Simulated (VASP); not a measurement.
A run of VASP 6.6.1:

Contents of INCAR:

```
SYSTEM = NbIn2Se3
ALGO = Normal
EDIFF = 1E-7
ENCUT = 520
GGA = PE
ISIF = 2
ISMEAR = 0
ISPIN = 2
LASPH = .TRUE.
LCHARG = .TRUE.
LELF = .TRUE.
LMAXMIX = 4
LORBIT = 11
LREAL = .FALSE.
LVHAR = .TRUE.
LWAVE = .FALSE.
MAGMOM = 3.59 0 0 0 0 0
NBANDS = 42
NELM = 150
PREC = Accurate
SIGMA = 0.1
```

Contents of KPOINTS:

```
k-points
0
G
  3 3 6
  0 0 0
```

POSCAR

```
NbIn2Se3
1.0
    7.2771817995      0.0000000000      0.0000000000
   -3.6385908997      6.3022243064      0.0000000000
    0.0000000000      0.0000000000      3.6940037394
Nb In Se
1 2 3
Direct
    0.0000000000      0.0000000000      0.0000000000
    0.3333333333      0.6666666667      0.0000000000
    0.6666666667      0.3333333333      0.0000000000
    0.5000000000      0.0000000000      0.5000000000
    0.0000000000      0.5000000000      0.5000000000
    0.5000000000      0.5000000000      0.5000000000
```

Potentials or basis: VASP PAW PBE potentials, release 64 (Nb_sv, In_d, Se).

Command:

```sh
$ cat potpaw_PBE.64/Nb_sv/POTCAR potpaw_PBE.64/In_d/POTCAR potpaw_PBE.64/Se/POTCAR > POTCAR
$ mpirun -np 1 vasp_std > vasp.out
```

Hardware: 1 thread of Intel(R) Xeon(R) Processor (Emerald Rapids), with other jobs on the host.

Estimate the wall time of this run.

Wall time 5.8 min on 1 thread of Intel(R) Xeon(R) Processor (Emerald Rapids), with other jobs on the host, peak memory 0.41 GiB. Counts: scf iterations 23, k points 12.
